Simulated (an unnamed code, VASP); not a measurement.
## LaN in VASP and in the unnamed code

File INCAR:

```
SYSTEM = LaN
ALGO = Normal ; EDIFF = 1E-6
ENCUT = 520 ; ISIF = 2
ISMEAR = 0 ; LASPH = .True.
LCHARG = .True. ; LELF = .True.
LREAL = .False. ; LVHAR = .True.
LWAVE = .False. ; NBANDS = 24
NELM = 80 ; PREC = Accurate
SIGMA = 0.01
```

Contents of KPOINTS:

```
k-points
0
Gamma
  6 6 4
  0 0 0
```

The input POSCAR:

```
LaN
1.0
    4.1362225300      0.0000000000      0.0000000000
   -2.0681112700      3.5820737900      0.0000000000
    0.0000000000      0.0000000000      5.9225931000
La N
2 2
Direct
    0.3272064870      0.6634396621      0.9928610458
    0.6622161463      0.3308212202      0.4927325619
    0.3290006513      0.6639491595      0.4058348417
    0.6596384417      0.3298152449      0.9055920053
```

Input for the unnamed code:

```yaml
crystal:
  lattice:
    - [4.13622253, 0.0, 0.0]
    - [-2.06811127, 3.58207379, 0.0]
    - [0.0, 0.0, 5.9225931]
  atoms:
    - { symbol: La, position: [0.3272064869865992, 0.663439662120781, 0.9928610458229944] }
    - { symbol: La, position: [0.6622161462553923, 0.33082122023697447, 0.4927325618843045] }
    - { symbol: "N", position: [0.32900065134274026, 0.6639491594553614, 0.40583484172939654] }
    - { symbol: "N", position: [0.6596384417032228, 0.3298152449037912, 0.9055920053151967] }
basis:
  ecutwfc: 550.0
kpoints:
  mp_grid:
    grid: [6, 6, 4]
hamiltonian:
  xc: lda
scf:
  occupations:
    method: fixed
output:
  forces: true
```

Alike in both runs: task single point; functional LDA; k mesh 6 × 6 × 4; no spin polarisation.

|  | VASP | unnamed code |
| --- | --- | --- |
| version | VASP 6.6.1 | unnamed code |
| potentials or method | VASP PAW LDA potentials, release 64 (La, N), cutoff 520 eV | plane waves, PAW |
| occupations | gaussian, width 0.01 eV | fixed |
| valence electrons in the cell | 32 | 32 |

|  | VASP | unnamed code | unnamed code less VASP |
| --- | --- | --- | --- |
| rms of the force components (eV/Å) | 0.009 | 0.008 | -0.0005 |

LDA's correlation is that of Perdew and Zunger in VASP and of Perdew and Wang (1992) in the unnamed code. Atom by atom the forces differ by 0.001 eV/Å (rms over components).

Spin-orbit coupling is off throughout.
